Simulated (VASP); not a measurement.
Input of a VASP 6.6.1 run:

Contents of INCAR:

```
PREC = Accurate ; ENCUT = 520
EDIFF = 1E-7 ; ISMEAR = -1
SIGMA = 0.02 ; LREAL = F
LASPH = T ; NELM = 100
ALGO = Normal ; ISIF = 2
LWAVE = F ; LCHARG = F
LDIPOL = T ; IDIPOL = 3
DIPOL = 0.5 0.5 0.299 ; GGA = PE
NBANDS = 18
```

KPOINTS

```
regular mesh
0
Gamma
  12 12 1
```

POSCAR

```
PtSe2
1.0
    3.7027871645      0.0000000000      0.0000000000
   -1.8513935822      3.2067077492      0.0000000000
    0.0000000000      0.0000000000     30.0620632936
Pt Se
1 2
Direct
    0.0000000000      0.0000000000      0.2993806484
    0.3333333333      0.6666666667      0.3432359925
    0.6666666667      0.3333333333      0.2555253042
```

Potentials or basis: VASP PAW PBE potentials, release 64 (Pt, Se).

Launch:

```bash
$ cat potpaw_PBE.64/Pt/POTCAR potpaw_PBE.64/Se/POTCAR > POTCAR
$ mpirun -np 1 vasp_std > vasp.out
```

Task: What does it give for the band gap on the k mesh?

Result: 1.38 eV, indirect (least direct gap 1.67 eV).

Task: Estimate the largest force.

Result: 0.175 eV/Å.

Forces on the atoms (eV/Å):
```
Pt   0.000  0.000  0.000
Se   0.000  0.000  0.175
Se   0.000  0.000 -0.175
```

Caveat: spin-orbit coupling is left out, which moves the levels of the heavy elements.

Time and hardware: the PBE single point behind this (3 atoms in its input) took 3.4 min on one MPI rank of Intel Xeon Platinum 8259CL (Skylake/Cascade Lake). The host was shared with other jobs.
